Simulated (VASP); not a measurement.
# GdGaH (P4/nmm) in VASP: relaxation of cell and atoms with PBE

Aim: the relaxation of cell and atoms of GdGaH with PBE.

All numbers are computed with VASP 6.6.1; they aren't measurements. Logs are shortened: lines on timing, memory, paths and dates and some standing lists are left out, and cuts for length are marked.

## 1. The cell of the first run

Symmetry: P4/nmm, No. 129, tetragonal system. The conventional cell has a = 3.598 Å, b = 3.598 Å, c = 7.986 Å, α = 90.00°, β = 90.00°, γ = 90.00°. Within 3.0 Å of Gd (site symmetry 4mm) lie 4 H at 2.28 Å. Ga (site symmetry 4mm) has 8 Ga at 2.82 to 3.60 Å and 5 Gd at 3.20 to 3.23 Å and 4 H at 3.84 Å within 3.9 Å. H (site symmetry -4m2) has 4 Gd at 2.28 Å and 4 H at 2.54 Å within 3.0 Å.

The cell was generated, and may not be a known phase.

## 2. Relaxation of cell and atoms, PBE, collinear spin, ferromagnetic start

File INCAR:

```
SYSTEM = GdGaH
ALGO = Normal
EDIFF = 1E-7
EDIFFG = -0.04
ENCUT = 600
GGA = PE
IBRION = 2
ISIF = 3
ISMEAR = 0
ISPIN = 2
LASPH = .True.
LCHARG = .False.
LMAXMIX = 6
LORBIT = 11
LREAL = .False.
LWAVE = .False.
MAGMOM = 7.53 7.53 0 0 0 0
NELM = 150
NSW = 90
PREC = Accurate
SIGMA = 0.1
```

File KPOINTS:

```
k-points
0
Gamma
  6 6 2
  0 0 0
```

File POSCAR:

```
GdGaH
1.0
    3.5976868659      0.0000000000      0.0000000000
    0.0000000000      3.5976868659      0.0000000000
    0.0000000000      0.0000000000      7.9856052176
Gd Ga H
2 2 2
Direct
    0.0000000000      0.5000000000      0.1753467298
    0.5000000000      0.0000000000      0.8246532702
    0.5000000000      0.0000000000      0.4244606596
    0.0000000000      0.5000000000      0.5755393404
    0.0000000000      0.0000000000      0.0000000000
    0.5000000000      0.5000000000      0.0000000000
```

Potentials or basis: VASP PAW PBE potentials, release 64 (Gd, Ga_d, H).

Command:

```bash
$ cat potpaw_PBE.64/Gd/POTCAR potpaw_PBE.64/Ga_d/POTCAR potpaw_PBE.64/H/POTCAR > POTCAR
$ mpirun -np 1 vasp_std > vasp.out
```

OUTCAR:

```text
SYSTEM = GdGaH
   EDIFF = 1E-7
   EDIFFG = -0.04
   ENCUT = 600
   GGA = PE
   IBRION = 2
   ISIF = 3
   ISMEAR = 0
   ISPIN = 2
   LASPH = .True.
   LORBIT = 11
   LREAL = .False.
   NELM = 150
   NSW = 90
   PREC = Accurate

 ion  position               nearest neighbor table
   1  0.000  0.500  0.175-   4 3.20   3 3.23   3 3.23   3 3.23   3 3.23
   2  0.500  0.000  0.825-   3 3.20   4 3.23   4 3.23   4 3.23   4 3.23
   3  0.500  0.000  0.424-   4 2.82   4 2.82   4 2.82   4 2.82   2 3.20   1 3.23   1 3.23   1 3.23
                             1 3.23
   4  0.000  0.500  0.576-   3 2.82   3 2.82   3 2.82   3 2.82   1 3.20   2 3.23   2 3.23   2 3.23
                             2 3.23
   5  0.000  0.000  0.000-
   6  0.500  0.500  0.000-

  LATTYP: Found a simple tetragonal cell.
 ALAT       =     3.5976868659
 C/A-ratio  =     2.2196498793

  Lattice vectors:

 A1 = (   3.5976868659,   0.0000000000,   0.0000000000)
 A2 = (   0.0000000000,   3.5976868659,   0.0000000000)
 A3 = (   0.0000000000,   0.0000000000,   7.9856052176)

Analysis of symmetry for initial positions (statically):
=====================================================================
 Subroutine PRICEL returns:
 Original cell was already a primitive cell.

 Routine SETGRP: Setting up the symmetry group for a
 simple tetragonal supercell.

 Subroutine GETGRP returns: Found 16 space group operations
 (whereof  8 operations were pure point group operations)
 out of a pool of 16 trial point group operations.

The static configuration has the point symmetry D_2d.
 The point group associated with its full space group is D_4h.

Analysis of symmetry for dynamics (positions and initial velocities):
=====================================================================
 Subroutine PRICEL returns:
 Original cell was already a primitive cell.

 Routine SETGRP: Setting up the symmetry group for a
 simple tetragonal supercell.

 Subroutine GETGRP returns: Found 16 space group operations
 (whereof  8 operations were pure point group operations)
 out of a pool of 16 trial point group operations.

The dynamic configuration has the point symmetry D_2d.
 The point group associated with its full space group is D_4h.

Analysis of structural, dynamic, and magnetic symmetry:
=====================================================================
 Subroutine PRICEL returns:
 Original cell was already a primitive cell.

 Routine SETGRP: Setting up the symmetry group for a
 simple tetragonal supercell.

 Subroutine GETGRP returns: Found 16 space group operations
 (whereof  8 operations were pure point group operations)
 out of a pool of 16 trial point group operations.

The overall configuration has the point symmetry D_2d.
 The point group associated with its full space group is D_4h.

 Subroutine INISYM returns: Found 16 space group operations
 (whereof  8 operations are pure point group operations),
 and found     1 'primitive' translations

----------------------------------------------------------------------------------------

                                     Primitive cell

  volume of cell :     103.3605

  direct lattice vectors                    reciprocal lattice vectors
     3.597686866  0.000000000  0.000000000     0.277956375  0.000000000  0.000000000
     0.000000000  3.597686866  0.000000000     0.000000000  0.277956375  0.000000000
     0.000000000  0.000000000  7.985605218     0.000000000  0.000000000  0.125225324

  length of vectors
     3.597686866  3.597686866  7.985605218     0.277956375  0.277956375  0.125225324

  position of ions in fractional coordinates (direct lattice)
     0.000000000  0.500000000  0.175346730
     0.500000000  0.000000000  0.824653270
     0.500000000  0.000000000  0.424460660
     0.000000000  0.500000000  0.575539340
     0.000000000  0.000000000  0.000000000
[... 60 lines left out ...]
   number of dos      NEDOS =    301   number of ions     NIONS =      6
   total plane-waves  NPLWV =  57600
   dimension x,y,z NGX =    30 NGY =   30 NGZ =   64
   dimension x,y,z NGXF=    60 NGYF=   60 NGZF=  128
   ions per type =               2   2   2
   NGX,Y,Z   is equivalent  to a cutoff of  13.86, 13.86, 13.32 a.u.
   NGXF,Y,Z  is equivalent  to a cutoff of  27.73, 27.73, 26.65 a.u.
 SYSTEM =  GdGaH
   PREC   = accura    normal or accurate (medium, high low for compatibility)
   ISTART =      0    job   : 0-new  1-cont  2-samecut
   ICHARG =      2    charge: 1-file 2-atom 10-const
   ISPIN  =      2    spin polarized calculation?
   LNONCOLLINEAR =      F non collinear calculations
   LSORBIT =      F    spin-orbit coupling
   LASPH  =      T    aspherical Exc in radial PAW
   ENCUT  =  600.0 eV  44.10 Ry    6.64 a.u.   7.19  7.19 15.95*2*pi/ulx,y,z
   NELM   =    150;   NELMIN=  2; NELMDL= -5     # of ELM steps
   EDIFF  = 0.1E-06   stopping-criterion for ELM
   LREAL  =      F    real-space projection
   EDIFFG = -.4E-01   stopping-criterion for IOM
   NSW    =     90    number of steps for IOM
   IBRION =      2    ionic relax: 0-MD 1-quasi-New 2-CG
   NFREE  =      1    steps in history (QN), initial steepest desc. (CG)
   ISIF   =      3    stress and relaxation
   ISYM   =      2    0-nonsym 1-usesym 2-fastsym
   POTIM  = 0.5000    time-step for ionic-motion
   TEBEG  =    0.0;   TEEND  =   0.0 temperature during run
   PSTRESS=    0.0 pullay stress
   NELECT =      64.0000    total number of electrons
   NUPDOWN=      -1.0000    fix difference up-down
   EMIN   =  10.00;   EMAX   =-10.00  energy-range for DOS
   EFERMI =   0.00;   METHOD = LEGACY
   ISMEAR =     0;   SIGMA  =   0.10  broadening in eV -4-tet -1-fermi 0-gaus
   EFERMI_NEDOS =   21; number of points for ismear=-14 and -15
   IALGO  =     38    algorithm
   IMIX   =      4    mixing-type and parameters
     AMIX     =   0.40;   BMIX     =  1.00
     AMIX_MAG =   1.60;   BMIX_MAG =  1.00
  volume/ion in A,a.u.               =      17.23       116.25
  Fermi-wavevector in a.u.,A,eV,Ry     =   1.395350  2.636830 26.490583  1.947003
  Thomas-Fermi vector in A             =   2.518811
   LORBIT       =     11    0 simple, 1 ext, 2 COOP (PROOUT), +10 PAW based schemes
   GGA     = PE    functional components
   LHFCALC =     F    Hartree Fock is set to
   AEXX    =    0.0000 exact exchange contribution
   IVDW    =     0    specifies the selected vdW correction
   LEPSILON=     F    determine dielectric tensor
   LRPA    =     F    only Hartree local field effects (RPA)
 conjugate gradient relaxation of ions
 spin polarized calculation
 Gauss-broadening in eV      SIGMA  =   0.10
  energy-cutoff  :      600.00
  volume of cell :      103.36
 maximum number of plane-waves:      3504
 NGX is ok and might be reduce to    30

--------------------------------------- Ionic step        1  -------------------------------------------

 number of electron      64.0000036 magnetization      14.6029036

 Free energy of the ion-electron system (eV)
  ---------------------------------------------------
  ext. energy  EPLUGINS =         0.00000000
  ---------------------------------------------------
  free energy    TOTEN  =       -39.08877622 eV

  energy without entropy =      -39.06968537  energy(sigma->0) =      -39.07923079

------------------------ aborting loop because EDIFF is reached ----------------------------------------

  FORCE on cell =-STRESS in cart. coord.  units (eV):
  Direction    XX          YY          ZZ          XY          YZ          ZX
  --------------------------------------------------------------------------------------
  -------------------------------------------------------------------------------------
  Total       -0.0289727     -0.0289727     -0.1523901      0.0000000      0.0000000      0.0000000
  in kB       -0.4491017     -0.4491017     -2.3621789      0.0000000      0.0000000      0.0000000
  external PRESSURE =      -1.0867941 kB  Pullay stress =       0.0000000 kB
[... 107 lines left out ...]
--------------------------------------- Ionic step        4  -------------------------------------------

 number of electron      64.0000037 magnetization      14.5228510

 Free energy of the ion-electron system (eV)
  ---------------------------------------------------
  ext. energy  EPLUGINS =         0.00000000
  ---------------------------------------------------
  free energy    TOTEN  =       -39.09059714 eV

  energy without entropy =      -39.07146687  energy(sigma->0) =      -39.08103200

 E-fermi :   4.1629     XC(G=0): -10.6435

 val. band max:        4.1599497472   @ k =   0.1667   0.0000   0.0000
 cond. band min:       4.1870947866   @ k =   0.3333   0.1667   0.5000
 fundamental gap:      0.0271450394
 Fermi energy:         4.1629251222

 spin component 1

 k-point     1 :       0.0000    0.0000    0.0000
  band No.  band energies     occupation
      1     -41.1470      1.00000
      2     -41.1208      1.00000
      3     -18.7112      1.00000
      4     -18.4142      1.00000
      5     -18.4142      1.00000
      6     -18.3971      1.00000
[... 929 lines left out ...]
     43       7.6957      0.00000
     44       7.6957      0.00000
 Fermi energy:         4.1629251222

 spin component 2

 k-point     1 :       0.0000    0.0000    0.0000
  band No.  band energies     occupation
      1     -37.9869      1.00000
      2     -37.9520      1.00000
      3     -16.5425      1.00000
      4     -16.1427      1.00000
      5     -16.1427      1.00000
      6     -16.1283      1.00000
[... 929 lines left out ...]
     43       8.2713      0.00000
     44       8.2713      0.00000
 [bands above 44 left out]

------------------------ aborting loop because EDIFF is reached ----------------------------------------

  FORCE on cell =-STRESS in cart. coord.  units (eV):
  Direction    XX          YY          ZZ          XY          YZ          ZX
  --------------------------------------------------------------------------------------
  -------------------------------------------------------------------------------------
  Total        0.1484602      0.1484602      0.1749804      0.0000000     -0.0000000      0.0000000
  in kB        2.3125486      2.3125486      2.7256521      0.0000000     -0.0000000      0.0000000
  external PRESSURE =       2.4502497 kB  Pullay stress =       0.0000000 kB
[... 21 lines left out ...]
  FREE ENERGIE OF THE ION-ELECTRON SYSTEM (eV)
  ---------------------------------------------------
  free  energy   TOTEN  =       -39.0905971391 eV

  energy  without entropy=      -39.0714668695  energy(sigma->0) =      -39.08103200

 reached required accuracy - stopping structural energy minimisation

 total charge

# of ion       s       p       d       f       tot
--------------------------------------------------
    1        2.034   5.612   0.539   7.014  15.199
    2        2.034   5.612   0.539   7.014  15.199
    3        0.969   0.684   9.940   0.000  11.593
    4        0.969   0.684   9.940   0.000  11.593
    5        0.556   0.007   0.000   0.000   0.563
    6        0.556   0.007   0.000   0.000   0.563
--------------------------------------------------
tot          7.117  12.606  20.957  14.029  54.709

 magnetization (x)

# of ion       s       p       d       f       tot
--------------------------------------------------
    1       -0.002  -0.076   0.147   6.786   6.854
    2       -0.002  -0.076   0.147   6.786   6.854
    3       -0.006   0.004   0.005   0.000   0.003
    4       -0.006   0.004   0.005   0.000   0.003
    5       -0.017   0.002   0.000   0.000  -0.015
    6       -0.017   0.002   0.000   0.000  -0.015
--------------------------------------------------
tot         -0.050  -0.140   0.303  13.571  13.684
```

It took 46 min on 1 thread of Oxide Virtual Turin-like, shared host; peak memory 0.39 GiB.

Results:

| Quantity | Value |
| --- | --- |
| Free energy | -39.0906 eV |
| Relaxed volume | 17.14 Å³/atom |
| Relaxed cell | a = 3.595 Å, b = 3.595 Å, c = 7.957 Å, α = 90.00°, β = 90.00°, γ = 90.00° |
| Space group after relaxing (to 0.1 Å) | P4/nmm (No. 129) |
| Energy gained by relaxing | 0.3 meV/atom |
| Ionic steps | 4 |
| Pressure after relaxing | 0.2 GPa |
| Largest force after relaxing | 0.032 eV/Å |
| Net moment | 14.52 μB per cell |
| Site moments | Gd +6.85; Ga +0.00; H -0.01 μB |
| Valence electrons inside the program's atomic spheres | Gd 15.20; Ga 11.59; H 0.56 |

Forces on the atoms (eV/Å):
```
Gd   0.000  0.000  0.004
Gd   0.000  0.000 -0.004
Ga   0.000  0.000  0.032
Ga   0.000  0.000 -0.032
H    0.000  0.000  0.000
H    0.000  0.000  0.000
```

Step by step:
```csv
step,energy change (eV),largest force (eV/Å),pressure (GPa),volume (Å³)
1,0.0000,0.0958,-0.11,103.36
2,-0.0010,0.0738,0.00,103.19
3,-0.0018,0.0402,0.19,102.92
4,-0.0018,0.0323,0.25,102.86
```

Final structure:
```
Gd Ga H
1.0
     3.59527    0.00000    0.00000
     0.00000    3.59527    0.00000
     0.00000    0.00000    7.95734
Gd Ga H
2 2 2
Direct
  0.00000 0.50000 0.17464
  0.50000 0.00000 0.82536
  0.50000 0.00000 0.42613
  0.00000 0.50000 0.57387
  0.00000 0.00000 0.00000
  0.50000 0.50000 0.00000
```

Caveat: the k points lie up to 0.39 Å⁻¹ apart in the final cell; spin-orbit coupling is left out, which moves the levels of the heavy elements; semilocal functionals describe open f shells poorly, which spoils levels, moments and volumes. The state reached can hang on the start; a lower one may exist.
